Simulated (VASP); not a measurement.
Crystal: Al5In2Ga4BP12.

```xyz
24
Lattice="-5.2828 -5.2828 0.0000 0.0000 5.2828 5.2828 -5.2828 5.2828 -5.2828" Properties=species:S:1:pos:R:3 pbc="T T T"
B    -5.2972   -0.0110   -0.0224
Al   -5.2908    5.2641   -5.2394
Al   -7.9341   -0.0118   -2.6531
Al   -5.2904    2.6580   -2.6159
Al   -7.9045    2.6448   -0.0374
Al   -5.2715    2.6422    2.6334
P    -6.6032    3.9789   -3.9729
P    -9.2491    1.3085   -3.9609
P    -6.6271    1.3428   -1.2912
P    -3.9602    3.9317   -1.3115
P    -3.9665    1.3066    1.3571
P    -6.5932   -1.2992    1.2972
P    -6.6619    6.5806   -1.3432
P    -9.2450    3.9172   -1.2839
P    -6.5869    3.9759    1.3260
P    -3.9419    6.5966    1.3050
P    -3.9440   -1.3042   -1.2923
P    -1.3305    6.5808    3.9453
Ga   -2.6259    2.6427    0.0120
Ga   -5.3015    7.8996   -2.6069
Ga   -5.2906    5.2798    0.0064
Ga   -2.6180    5.2831    2.6524
In   -2.6561   -2.6132   -0.0151
In   -2.6744   -0.0436    2.6169
```

- Program: VASP 6.6.1
- Task: relaxation of cell and atoms
- Functional: PBE
- Potentials or basis: VASP PAW PBE potentials, release 64 (B, Al, P, Ga_d, In_d)
- Cutoff: 560 eV
- k mesh: 2 × 2 × 2, shifted
- Occupations: gaussian, width 0.1 eV
- Spin: no spin polarisation

At the start: pressure 15.4 GPa; volume 18.43 Å³/atom.

Q: Where does the relaxation end?

A: Over 17 steps the energy falls by 218.2 meV/atom and the volume is 20.83 Å³/atom (+13.0 %); space group P1 (No. 1, to 0.1 Å) before and after.

The path:
```tsv
step	energy change (eV)	largest force (eV/Å)	pressure (GPa)	volume (Å³)
1	0.0000	4.9567	15.38	442.29
2	-3.1139	0.8911	-7.21	565.43
3	-4.3418	1.5403	-1.68	515.79
4	-4.3423	1.5737	-1.46	514.25
5	-4.8396	1.0899	-0.62	506.14
6	-5.0613	0.5835	0.73	496.12
7	-5.1553	0.3535	-0.11	500.68
8	-5.1553	0.3535	-0.11	500.68
9	-5.1961	0.2200	-0.08	500.30
10	-5.2015	0.2601	-0.06	500.10
11	-5.2163	0.1875	0.06	499.24
12	-5.2180	0.2006	0.12	498.82
13	-5.2297	0.1110	-0.02	499.64
14	-5.2318	0.1071	-0.10	500.15
15	-5.2365	0.0511	0.06	499.17
16	-5.2365	0.0541	0.07	499.09
17	-5.2372	0.0234	-0.06	499.88
```

Final structure:
```xyz
24
Lattice="-5.5118 -5.4354 0.0216 -0.0255 5.4394 5.5056 -5.5460 5.4913 -5.5321" Properties=species:S:1:pos:R:3 pbc="T T T"
B    -5.5923    0.0489   -0.0378
Al   -5.5039    5.4303   -5.4790
Al   -8.2512    0.0166   -2.6863
Al   -5.4871    2.6582   -2.6687
Al   -8.2629    2.6847    0.0104
Al   -5.6132    2.7632    2.7258
P    -6.7687    4.0586   -4.0687
P    -9.7002    1.3303   -4.0263
P    -6.7799    1.2280   -1.2138
P    -4.1388    4.0999   -1.3695
P    -4.4052    1.3078    1.1565
P    -6.7781   -1.1916    1.2487
P    -6.8767    6.9054   -1.4563
P    -9.7226    4.0143   -1.3052
P    -6.9609    4.1434    1.3445
P    -4.1526    6.8209    1.3760
P    -4.3891   -1.1241   -1.3113
P    -6.8506   -4.0921   -1.3176
Ga   -2.7669    2.7348   -0.0102
Ga   -5.5278   -2.6599    2.7029
Ga   -5.5433    5.4979   -0.0360
Ga   -2.7766    5.4792    2.7544
In   -2.8344   -2.6532    0.0006
In   -2.8588   -0.0009    2.6942
```

Time and hardware: the PBE cell relaxation behind this (24 atoms in its input) took 12 min (wall time) on 4 MPI ranks of AMD EPYC 9R45 (Zen 5). Launch command: `mpirun -np 4 vasp_std > vasp.out`. The host was shared, so the time is rough.
